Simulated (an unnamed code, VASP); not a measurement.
## Two plane-wave programs on Ge2Sb

The input INCAR:

```
SYSTEM = Ge2Sb
  PREC = Accurate
  ENCUT = 600
  EDIFF = 1E-6
  ISMEAR = 0
  SIGMA = 0.1
  LREAL = .FALSE.
  LASPH = .TRUE.
  NELM = 100
  ALGO = Normal
  ISIF = 3
  LWAVE = .FALSE.
  LCHARG = .FALSE.
  GGA = PE
  IBRION = 2
  NSW = 90
  EDIFFG = -0.04
```

Contents of KPOINTS:

```
regular mesh
0
G
  6 6 6
  0 0 0
```

POSCAR

```
Ge2Sb
1.0
    0.0000000000      3.1416209660      3.1416209660
    3.1416209660      0.0000000000      3.1416209660
    3.1416209660      3.1416209660      0.0000000000
Ge Sb
2 1
Direct
    0.2500000000      0.2500000000      0.2500000000
    0.7500000000      0.7500000000      0.7500000000
    0.0000000000      0.0000000000      0.0000000000
```

Input for the unnamed code:

```yaml
crystal:
  lattice:
    - [0.0, 3.141620966, 3.141620966]
    - [3.141620966, 0.0, 3.141620966]
    - [3.141620966, 3.141620966, 0.0]
  atoms:
    - { symbol: Ge, position: [0.25, 0.25, 0.25] }
    - { symbol: Ge, position: [0.75, 0.75, 0.75] }
    - { symbol: Sb, position: [0.0, 0.0, 0.0] }
basis:
  ecutwfc: 420
kpoints:
  mp_grid: { grid: [6, 6, 6] }
hamiltonian:
  xc: pbe
scf:
  occupations: { method: gaussian, width: 0.1 }
  lower_state_search: "off"
output:
  forces: true
  stress: true
  eigenvalues: true
relax:
  adjacent_minimum: "off"
  f_tol: 0.04
  max_steps: 70
  cell: { stress_tol: 0.4 }
```

Alike in both runs: task relaxation of cell and atoms; functional PBE; k mesh 6 × 6 × 6; occupations gaussian, width 0.1 eV; no spin polarisation.

|  | VASP | unnamed code |
| --- | --- | --- |
| version | VASP 6.6.1 | unnamed code |
| potentials or method | VASP PAW PBE potentials, release 64 (Ge_d, Sb), cutoff 600 eV | scalar-relativistic, plane waves, PAW |
| valence electrons in the cell | 33 | 43 |

|  | VASP | unnamed code | unnamed code less VASP |
| --- | --- | --- | --- |
| gap on the k mesh at the Fermi level, each at its own relaxed structure (eV) | none | none | - |
| relaxed volume (Å³/atom) | 26.62 | 26.59 | -0.024 |
| relaxed cell length with the largest relative difference (Å) | 4.833 | 4.832 | -0.0015 |

A gap of «none» marks a metal or a gap that the smearing closes. VASP's potentials hold 33 valence electrons a cell and the unnamed code's 43, so a difference there can come from the potentials and not from the codes.

Spin-orbit coupling is off throughout. Noted on VASP's run: the volume moved by over 15 %.

Cost of the runs:

|  | unnamed code | VASP |
| --- | --- | --- |
| wall time | 13 s | not given |
| run on | 1 thread | 1 core |
| processor | Arm Neoverse V2 | Intel Xeon Platinum 8375C (Ice Lake) |
| launch command | `dft run input.yaml --threads 1 --pin off --max-ram 2560MiB --backend cpu --events-out ev --progress --plain --runs-dir out` | `mpirun -np 1 vasp_std > vasp.out` |

Each time is that of a single run on a host shared with other jobs, which can slow it. The unnamed code's time covers its whole relaxation, of 7 steps. The unnamed code was a development build. These times show the scale of the cost.
